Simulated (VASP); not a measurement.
# NaTa3O2 (P-6m2) in VASP: single point with PBE

Aim: the single point of NaTa3O2 with PBE.

Program: VASP 6.6.1. These are calculated values, not measurements. Logs are shortened: lines on timing, memory, paths and dates and some standing lists are left out, and cuts for length are marked.

## 1. The cell of the first run

Symmetry: P-6m2, No. 187, hexagonal system. Conventional cell: a = 5.100 Å, b = 5.100 Å, c = 5.611 Å, α = 90.00°, β = 90.00°, γ = 120.00°. Na (site symmetry -6m2) has 6 Ta at 2.94 Å and 6 O at 3.47 Å within 3.9 Å. Within 3.7 Å of Ta (site symmetry -6m2) lie 2 Ta at 2.81 Å and 6 O at 3.10 Å. Within 2.4 Å of Ta (site symmetry -6m2) lie 2 O at 1.83 Å. Within 3.7 Å of Ta (site symmetry -6m2) lie 5 Ta at 2.81 to 2.94 Å and 3 Na at 2.94 Å and 6 O at 3.47 Å. Within 2.4 Å of O (site symmetry 3m) lie 1 Ta at 1.83 Å and 1 O at 1.95 Å.

The cell was generated, and may not be a known phase.

## 2. Single point, PBE

INCAR

```
SYSTEM = NaTa3O2
PREC = Accurate
ENCUT = 600
EDIFF = 1E-6
ISMEAR = 0
SIGMA = 0.2
LREAL = .False.
LASPH = .True.
NELM = 120
ALGO = Normal
ISIF = 2
LWAVE = .False.
LCHARG = .True.
GGA = PE
LELF = .True.
LVHAR = .True.
NBANDS = 35
GGA_COMPAT = .False.
```

KPOINTS

```
Automatic mesh
0
Gamma
  5 5 3
  0 0 0
```

POSCAR

```
NaTa3O2
1.0
    5.1001134443      0.0000000000      0.0000000000
   -2.5500567222      4.4168278050      0.0000000000
    0.0000000000      0.0000000000      5.6114828794
Na Ta O
1 3 2
Direct
    0.6666666667      0.3333333333      0.5000000000
    0.3333333333      0.6666666667      0.0000000000
    0.0000000000      0.0000000000      0.5000000000
    0.3333333333      0.6666666667      0.5000000000
    0.0000000000      0.0000000000      0.8263432670
    0.0000000000      0.0000000000      0.1736567330
```

Potentials or basis: VASP PAW PBE potentials, release 64 (Na_pv, Ta_pv, O).

On the command line:

```
> cat potpaw_PBE.64/Na_pv/POTCAR potpaw_PBE.64/Ta_pv/POTCAR potpaw_PBE.64/O/POTCAR > POTCAR
> mpirun -np 1 vasp_std > vasp.out
```

OUTCAR:

```text
SYSTEM = NaTa3O2
   PREC = Accurate
   ENCUT = 600
   EDIFF = 1E-6
   ISMEAR = 0
   LREAL = .False.
   LASPH = .True.
   NELM = 120
   ISIF = 2
   GGA = PE

 ion  position               nearest neighbor table
   1  0.667  0.333  0.500-   4 2.94   3 2.94   4 2.94   3 2.94   3 2.94   4 2.94
   2  0.333  0.667  0.000-   4 2.81   4 2.81
   3  0.000  0.000  0.500-   5 1.83   6 1.83   1 2.94   4 2.94   1 2.94   4 2.94   1 2.94   4 2.94

   4  0.333  0.667  0.500-   2 2.81   2 2.81   1 2.94   3 2.94   1 2.94   3 2.94   3 2.94   1 2.94

   5  0.000  0.000  0.826-   3 1.83   6 1.95
   6  0.000  0.000  0.174-   3 1.83   5 1.95

  LATTYP: Found a hexagonal cell.
 ALAT       =     5.1001134443
 C/A-ratio  =     1.1002662864

  Lattice vectors:

 A1 = (   5.1001134443,   0.0000000000,   0.0000000000)
 A2 = (  -2.5500567222,   4.4168278050,   0.0000000000)
 A3 = (   0.0000000000,   0.0000000000,   5.6114828794)

Analysis of symmetry for initial positions (statically):
=====================================================================
 Subroutine PRICEL returns:
 Original cell was already a primitive cell.

 Routine SETGRP: Setting up the symmetry group for a
 hexagonal supercell.

 Subroutine GETGRP returns: Found 12 space group operations
 (whereof 12 operations were pure point group operations)
 out of a pool of 24 trial point group operations.

The static configuration has the point symmetry D_3h.

Analysis of symmetry for dynamics (positions and initial velocities):
=====================================================================
 Subroutine PRICEL returns:
 Original cell was already a primitive cell.

 Routine SETGRP: Setting up the symmetry group for a
 hexagonal supercell.

 Subroutine GETGRP returns: Found 12 space group operations
 (whereof 12 operations were pure point group operations)
 out of a pool of 24 trial point group operations.

The dynamic configuration has the point symmetry D_3h.

 Subroutine INISYM returns: Found 12 space group operations
 (whereof 12 operations are pure point group operations),
 and found     1 'primitive' translations

----------------------------------------------------------------------------------------

                                     Primitive cell

  volume of cell :     126.4061

  direct lattice vectors                    reciprocal lattice vectors
     5.100113444  0.000000000  0.000000000     0.196074070  0.113203417  0.000000000
    -2.550056722  4.416827805  0.000000000     0.000000000  0.226406834  0.000000000
     0.000000000  0.000000000  5.611482879     0.000000000  0.000000000  0.178206015

  length of vectors
     5.100113444  5.100113444  5.611482879     0.226406834  0.226406834  0.178206015

  position of ions in fractional coordinates (direct lattice)
     0.666666667  0.333333333  0.500000000
     0.333333333  0.666666667  0.000000000
     0.000000000  0.000000000  0.500000000
     0.333333333  0.666666667  0.500000000
     0.000000000  0.000000000  0.826343267
     0.000000000  0.000000000  0.173656733

  ion indices of the primitive-cell ions
   primitive index   ion index
                 1           1
                 2           2
                 3           3
                 4           4
                 5           5
                 6           6

----------------------------------------------------------------------------------------

 KPOINTS: Automatic mesh

Automatic generation of k-mesh.
 Grid dimensions read from file:
 generate k-points for:    5    5    3

 Generating k-lattice:

  Cartesian coordinates                     Fractional coordinates (reciprocal lattice)
     0.039214814  0.022640683  0.000000000     0.200000000  0.000000000  0.000000000
     0.000000000  0.045281367  0.000000000     0.000000000  0.200000000  0.000000000
     0.000000000  0.000000000  0.059402005     0.000000000  0.000000000  0.333333333

  Length of vectors
     0.045281367  0.045281367  0.059402005

  Shift w.r.t. Gamma in fractional coordinates (k-lattice)
     0.000000000  0.000000000  0.000000000

 Subroutine IBZKPT returns following result:
 ===========================================

 Found     10 irreducible k-points:

 Following reciprocal coordinates:
            Coordinates               Weight
  0.000000  0.000000  0.000000      1.000000
  0.200000  0.000000  0.000000      6.000000
  0.400000 -0.000000  0.000000      6.000000
  0.200000  0.200000  0.000000      6.000000
  0.400000  0.200000  0.000000      6.000000
  0.000000  0.000000  0.333333      2.000000
  0.200000  0.000000  0.333333     12.000000
  0.400000 -0.000000  0.333333     12.000000
  0.200000  0.200000  0.333333     12.000000
  0.400000  0.200000  0.333333     12.000000
   k-points           NKPTS =     10   k-points in BZ     NKDIM =     10   number of bands    NBANDS=     35
   number of dos      NEDOS =    301   number of ions     NIONS =      6
   total plane-waves  NPLWV =  84672
   dimension x,y,z NGX =    42 NGY =   42 NGZ =   48
   dimension x,y,z NGXF=    84 NGYF=   84 NGZF=   96
   ions per type =               1   3   2
   NGX,Y,Z   is equivalent  to a cutoff of  13.69, 13.69, 14.22 a.u.
   NGXF,Y,Z  is equivalent  to a cutoff of  27.38, 27.38, 28.44 a.u.
 SYSTEM =  NaTa3O2
   PREC   = accura    normal or accurate (medium, high low for compatibility)
   ISTART =      0    job   : 0-new  1-cont  2-samecut
   ICHARG =      2    charge: 1-file 2-atom 10-const
   ISPIN  =      1    spin polarized calculation?
   LNONCOLLINEAR =      F non collinear calculations
   LSORBIT =      F    spin-orbit coupling
   LASPH  =      T    aspherical Exc in radial PAW
   ENCUT  =  600.0 eV  44.10 Ry    6.64 a.u.  10.19 10.19 11.21*2*pi/ulx,y,z
   NELM   =    120;   NELMIN=  2; NELMDL= -5     # of ELM steps
   EDIFF  = 0.1E-05   stopping-criterion for ELM
   LREAL  =      F    real-space projection
   EDIFFG = 0.1E-04   stopping-criterion for IOM
   NSW    =      0    number of steps for IOM
   IBRION =     -1    ionic relax: 0-MD 1-quasi-New 2-CG
   NFREE  =      0    steps in history (QN), initial steepest desc. (CG)
   ISIF   =      2    stress and relaxation
   ISYM   =      2    0-nonsym 1-usesym 2-fastsym
   POTIM  = 0.5000    time-step for ionic-motion
   TEBEG  =    0.0;   TEEND  =   0.0 temperature during run
   PSTRESS=    0.0 pullay stress
   NELECT =      52.0000    total number of electrons
   NUPDOWN=      -1.0000    fix difference up-down
   EMIN   =  10.00;   EMAX   =-10.00  energy-range for DOS
   EFERMI =   0.00;   METHOD = LEGACY
   ISMEAR =     0;   SIGMA  =   0.20  broadening in eV -4-tet -1-fermi 0-gaus
   EFERMI_NEDOS =   21; number of points for ismear=-14 and -15
   IALGO  =     38    algorithm
   IMIX   =      4    mixing-type and parameters
     AMIX     =   0.40;   BMIX     =  1.00
     AMIX_MAG =   1.60;   BMIX_MAG =  1.00
  volume/ion in A,a.u.               =      21.07       142.17
  Fermi-wavevector in a.u.,A,eV,Ry     =   1.217550  2.300835 20.169641  1.482427
  Thomas-Fermi vector in A             =   2.352866
   LORBIT       =      0    0 simple, 1 ext, 2 COOP (PROOUT), +10 PAW based schemes
   GGA     = PE    functional components
   LHFCALC =     F    Hartree Fock is set to
   AEXX    =    0.0000 exact exchange contribution
   IVDW    =     0    specifies the selected vdW correction
   LEPSILON=     F    determine dielectric tensor
   LRPA    =     F    only Hartree local field effects (RPA)
 non-spin polarized calculation
 Gauss-broadening in eV      SIGMA  =   0.20
  energy-cutoff  :      600.00
  volume of cell :      126.41
 maximum number of plane-waves:      4240
 NGX is ok and might be reduce to    42

 number of electron      51.9999990 magnetization

 Free energy of the ion-electron system (eV)
  ---------------------------------------------------
  ext. energy  EPLUGINS =         0.00000000
  ---------------------------------------------------
  free energy    TOTEN  =       -41.27862448 eV

  energy without entropy =      -41.14704753  energy(sigma->0) =      -41.21283601

 E-fermi :   2.3416     XC(G=0):  -9.6312

 val. band max:        2.3224268999   @ k =   0.2000   0.0000   0.3333
 cond. band min:       2.3595192081   @ k =   0.0000   0.0000   0.3333
 fundamental gap:      0.0370923082
 Fermi energy:         2.3416482504

 k-point     1 :       0.0000    0.0000    0.0000
  band No.  band energies     occupation
      1     -33.5801      2.00000
      2     -33.5801      2.00000
      3     -32.9178      2.00000
      4     -32.4490      2.00000
      5     -31.9709      2.00000
      6     -31.9709      2.00000
[... 27 lines left out ...]
     34       5.4925      0.00000
     35       6.8397      0.00000

 k-point     2 :       0.2000    0.0000    0.0000
  band No.  band energies     occupation
      1     -33.5804      2.00000
      2     -33.5802      2.00000
      3     -32.9172      2.00000
      4     -32.4490      2.00000
      5     -31.9825      2.00000
      6     -31.9452      2.00000
[... 27 lines left out ...]
     34       5.5437      0.00000
     35       6.7768      0.00000

 k-point     3 :       0.4000   -0.0000    0.0000
  band No.  band energies     occupation
      1     -33.5809      2.00000
      2     -33.5803      2.00000
      3     -32.9163      2.00000
      4     -32.4491      2.00000
      5     -32.0001      2.00000
      6     -31.8910      2.00000
[... 27 lines left out ...]
     34       5.7618      0.00000
     35       6.0036      0.00000

 k-point     4 :       0.2000    0.2000    0.0000
  band No.  band energies     occupation
      1     -33.5807      2.00000
      2     -33.5803      2.00000
      3     -32.9164      2.00000
      4     -32.4491      2.00000
      5     -32.0010      2.00000
      6     -31.8952      2.00000
[... 27 lines left out ...]
     34       5.6890      0.00000
     35       5.9480      0.00000

 k-point     5 :       0.4000    0.2000    0.0000
  band No.  band energies     occupation
      1     -33.5809      2.00000
      2     -33.5805      2.00000
      3     -32.9160      2.00000
      4     -32.4491      2.00000
      5     -32.0128      2.00000
      6     -31.8448      2.00000
[... 27 lines left out ...]
     34       5.5320      0.00000
     35       5.8113      0.00000

 k-point     6 :       0.0000    0.0000    0.3333
  band No.  band energies     occupation
      1     -33.5793      2.00000
      2     -33.5793      2.00000
      3     -32.8162      2.00000
      4     -32.4531      2.00000
      5     -31.9715      2.00000
      6     -31.9715      2.00000
[... 27 lines left out ...]
     34       4.2510      0.00000
     35       6.0126      0.00000

 k-point     7 :       0.2000    0.0000    0.3333
  band No.  band energies     occupation
      1     -33.5796      2.00000
      2     -33.5793      2.00000
      3     -32.8160      2.00000
      4     -32.4525      2.00000
      5     -31.9832      2.00000
      6     -31.9457      2.00000
[... 27 lines left out ...]
     34       4.3590      0.00000
     35       5.8937      0.00000

 k-point     8 :       0.4000   -0.0000    0.3333
  band No.  band energies     occupation
      1     -33.5802      2.00000
      2     -33.5795      2.00000
      3     -32.8156      2.00000
      4     -32.4515      2.00000
      5     -32.0008      2.00000
      6     -31.8914      2.00000
[... 27 lines left out ...]
     34       4.9071      0.00000
     35       5.8503      0.00000

 k-point     9 :       0.2000    0.2000    0.3333
  band No.  band energies     occupation
      1     -33.5800      2.00000
      2     -33.5795      2.00000
      3     -32.8157      2.00000
      4     -32.4517      2.00000
      5     -32.0017      2.00000
      6     -31.8956      2.00000
[... 27 lines left out ...]
     34       4.5271      0.00000
     35       5.8040      0.00000

 k-point    10 :       0.4000    0.2000    0.3333
  band No.  band energies     occupation
      1     -33.5802      2.00000
      2     -33.5797      2.00000
      3     -32.8155      2.00000
      4     -32.4512      2.00000
      5     -32.0135      2.00000
      6     -31.8450      2.00000
[... 27 lines left out ...]
     34       4.7858      0.00000
     35       5.4419      0.00000

------------------------ aborting loop because EDIFF is reached ----------------------------------------

  FORCE on cell =-STRESS in cart. coord.  units (eV):
  Direction    XX          YY          ZZ          XY          YZ          ZX
  --------------------------------------------------------------------------------------
  -------------------------------------------------------------------------------------
  Total        0.1606335      0.1606335      0.0674477     -0.0000000      0.0000000      0.0000000
  in kB        2.0360048      2.0360048      0.8548889     -0.0000000      0.0000000      0.0000000
  external PRESSURE =       1.6422995 kB  Pullay stress =       0.0000000 kB

 VOLUME and BASIS-vectors are now :
 -----------------------------------------------------------------------------
  energy-cutoff  :      600.00
  volume of cell :      126.41
      direct lattice vectors                 reciprocal lattice vectors
     5.100113444  0.000000000  0.000000000     0.196074070  0.113203417  0.000000000
    -2.550056722  4.416827805  0.000000000     0.000000000  0.226406834  0.000000000
     0.000000000  0.000000000  5.611482879     0.000000000  0.000000000  0.178206015

 POSITION                                       TOTAL-FORCE (eV/Angst)
 -----------------------------------------------------------------------------------
      2.55006      1.47228      2.80574         0.000000     -0.000000      0.000000
     -0.00000      2.94455      0.00000         0.000000     -0.000000      0.000000
      0.00000      0.00000      2.80574         0.000000     -0.000000      0.000000
     -0.00000      2.94455      2.80574        -0.000000      0.000000      0.000000
      0.00000      0.00000      4.63701         0.000000     -0.000000      0.304794
      0.00000      0.00000      0.97447         0.000000     -0.000000     -0.304794
 -----------------------------------------------------------------------------------
    total drift:                                0.000000     -0.000000      0.000000

  FREE ENERGIE OF THE ION-ELECTRON SYSTEM (eV)
  ---------------------------------------------------
  free  energy   TOTEN  =       -41.2786244822 eV

  energy  without entropy=      -41.1470475342  energy(sigma->0) =      -41.21283601
```

It took 2.4 min on 1 thread of Intel Xeon 8259CL, shared host; peak memory 0.3 GiB.

Results:

```
Free energy            : -41.2786 eV
Pressure               : 0.2 GPa
Largest force          : 0.305 eV/Å
Band gap on the k mesh : zero (bands 26 and 27 overlap by 0.37 eV)
```

Forces on the atoms (eV/Å):
```
Na   0.000  0.000  0.000
Ta   0.000  0.000  0.000
Ta   0.000  0.000  0.000
Ta   0.000  0.000  0.000
O    0.000  0.000  0.305
O    0.000  0.000 -0.305
```

Caveat: the k points lie up to 0.37 Å⁻¹ apart; spin-orbit coupling is left out, which moves the levels of the heavy elements.

The gap in the log of VASP goes by the Fermi energy; the results here count the filled bands.